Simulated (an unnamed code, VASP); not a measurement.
**One calculation of MgTi2N3, two programs**

```xyz
6
Lattice="3.0145 0.0000 0.0000 -1.5072 2.6106 0.0000 0.0000 0.0000 7.4824" Properties=species:S:1:pos:R:3 pbc="T T T"
Mg    0.0000    0.0000    3.7412
Ti    0.0000    1.7404    1.2453
Ti    1.5072    0.8702    6.2371
N     0.0000    1.7404    5.0951
N     1.5072    0.8702    2.3873
N     0.0000    0.0000    0.0000
```

Change from the starting cell: species swapped into the NaFe2O3 type (P-3m1, No. 164).

Alike in both runs: functional PBE; k mesh 6 × 6 × 2; occupations gaussian, width 0.2 eV; collinear spin.

The unnamed code relaxed the structure, and its values are those at the end. VASP's run is a single point on that final structure, the one shown.

|  | VASP | unnamed code |
| --- | --- | --- |
| version | VASP 6.6.1 | unnamed code |
| potentials or method | VASP PAW PBE potentials, release 64 (Mg, Ti_sv, N) | scalar-relativistic, plane waves, PAW |
| plane-wave cutoff (eV) | 520 | 420 |
| valence electrons in the cell | 41 | 49 |

The unnamed code gave:

- gap on the k mesh at the Fermi level (eV): none
- pressure (GPa): -0.3
- rms of the force components (eV/Å): 0.006
- net moment per atom (μB): 0.00

Problem. Which values does VASP return?

Solution. gap on the k mesh at the Fermi level (eV): none; pressure (GPa): -0.2; rms of the force components (eV/Å): 0.012; net moment per atom (μB): 0.00.

A gap of «none» marks a metal or a gap that the smearing closes. VASP's potentials hold 41 valence electrons a cell and the unnamed code's 49, so a difference there can come from the potentials and not from the codes. The unnamed code's warnings: seeded moment not kept.

The k mesh is coarse, so the values compare programs but aren't converged.

Time and hardware:

- unnamed code: 22 s of wall time on 1 thread of an AMD EPYC 7R43 (Zen 3), started by `dft run input.yaml --threads 1 --pin off --max-ram 2560MiB --backend cpu --events-out ev --progress --plain --runs-dir out`.

Each time is that of a single run on a shared host, so it is rough. The unnamed code's time covers its whole relaxation, of 6 steps. The unnamed code was a development build.
